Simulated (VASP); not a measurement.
A run of VASP 6.6.1 is set up as follows.

File INCAR:

```
SYSTEM = FeO
PREC     = Accurate       ! precision mode
ENCUT    = 600            ! plane-wave cutoff, eV
EDIFF    = 1E-6           ! SCF threshold, eV
ISMEAR   = 0              ! smearing method
SIGMA    = 0.05           ! smearing width, eV
LREAL    = .FALSE.        ! projectors in reciprocal space
LASPH    = .TRUE.         ! aspherical terms in the spheres
NELM     = 200            ! most SCF steps
ALGO     = Normal         ! electronic algorithm
ISIF     = 2              ! what is computed and relaxed
LWAVE    = .FALSE.        ! write WAVECAR
LCHARG   = .FALSE.        ! write CHGCAR
ISPIN    = 2              ! spin polarisation
MAGMOM   = 4 0            ! initial moments
LORBIT   = 11             ! projections on sites
LMAXMIX  = 4              ! l up to which the mixer works
LDAU     = .TRUE.         ! DFT+U
LDAUTYPE = 2            
LDAUL    = 2 -1           ! shell
LDAUU    = 7 0            ! U, eV
LDAUJ    = 0 0          
LDAUPRINT= 1            
GGA      = PS             ! functional
NBANDS   = 18             ! bands
GGA_COMPAT= .FALSE.
```

KPOINTS

```
regular mesh
0
G
  8 8 8
  0 0 0
```

The input POSCAR:

```
FeO
1.0
    1.5176821100      0.8762341800      2.5157945800
   -1.5176821100      0.8762341800      2.5157945800
    0.0000000000     -1.7524683500      2.5157945800
Fe O
1 1
Direct
    0.0000000000      0.0000000000      0.0000000000
    0.5000000000      0.5000000000      0.5000000000
```

Potentials or basis: VASP PAW PBE potentials, release 64 (Fe, O).

Command:

```console
$ cat potpaw_PBE.64/Fe/POTCAR potpaw_PBE.64/O/POTCAR > POTCAR
$ mpirun -np 1 vasp_std > vasp.out
```

Problem. What does it give for the pressure?

Solution. -10.6 GPa.

Problem. Estimate the site moments.

Solution. Fe +3.96; O +0.14 μB.

Problem. Predict the band gap on the k mesh.

Solution. Zero (filled and empty bands overlap).

Problem. What does it give for the net moment?

Solution. 4.00 μB per cell.

Stress tensor (GPa, compression positive):
```
-10.15   0.00   0.00
  0.00 -10.15   0.00
  0.00   0.00 -11.44
```

Caveat: the cell stands under tension; the PAW data sets were made with another functional, which shifts forces and pressure a little; a cell with one magnetic atom can't hold antiferromagnetic order, which such compounds often take. The state reached can hang on the start; a lower one may exist.

Timing: the PBEsol+U single point behind this (2 atoms in its input) took 47 s (wall time) on one MPI rank of Intel Xeon 8481C. The host was shared with other jobs.
